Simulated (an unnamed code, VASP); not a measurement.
Two plane-wave programs on ScPt3S

```
Sc Pt S
1.0
     3.97421    0.00000    0.00000
     0.00000    3.97421    0.00000
     0.00000    0.00000    5.74016
Sc Pt S
1 3 1
Cartesian
  0.0000 0.0000 0.6247
  1.9871 1.9871 0.6243
  0.0000 1.9871 2.6070
  1.9871 0.0000 2.6070
  1.9871 1.9871 4.1098
```

Change from the starting cell: species swapped into the CeBPt3 type (P4mm, No. 99).

Alike in both runs: functional PBE; k mesh 10 × 10 × 8; occupations gaussian, width 0.1 eV; no spin polarisation.

The unnamed code relaxed the structure, and its values are those at the end. VASP's run is a single point on that final structure, the one shown.

|  | VASP | unnamed code |
| --- | --- | --- |
| version | VASP 6.6.1 | unnamed code |
| potentials or method | VASP PAW PBE potentials, release 64 (Sc_sv, Pt, S) | scalar-relativistic, plane waves, PAW |
| plane-wave cutoff (eV) | 520 | 420 |
| valence electrons in the cell | 47 | 71 |

|  | VASP | unnamed code | unnamed code less VASP |
| --- | --- | --- | --- |
| gap on the k mesh at the Fermi level (eV) | none | none | - |
| pressure (GPa) | -0.1 | 0.0 | +0.11 |

A gap of «none» marks a metal or a gap that the smearing closes. VASP's potentials hold 47 valence electrons a cell and the unnamed code's 71, so a difference there can come from the potentials and not from the codes.

Neither program's run includes spin-orbit coupling.

Run times:

- unnamed code: 5.7 min of wall time on 1 thread of an Arm Neoverse N1, started by `dft run input.yaml --threads 1 --pin off --max-ram 2560MiB --backend cpu --events-out ev --progress --plain --runs-dir out`.

Each time is that of a single run on a host shared with other jobs, which can slow it. The unnamed code's time covers its whole relaxation, of 4 steps. The unnamed code was a development build.
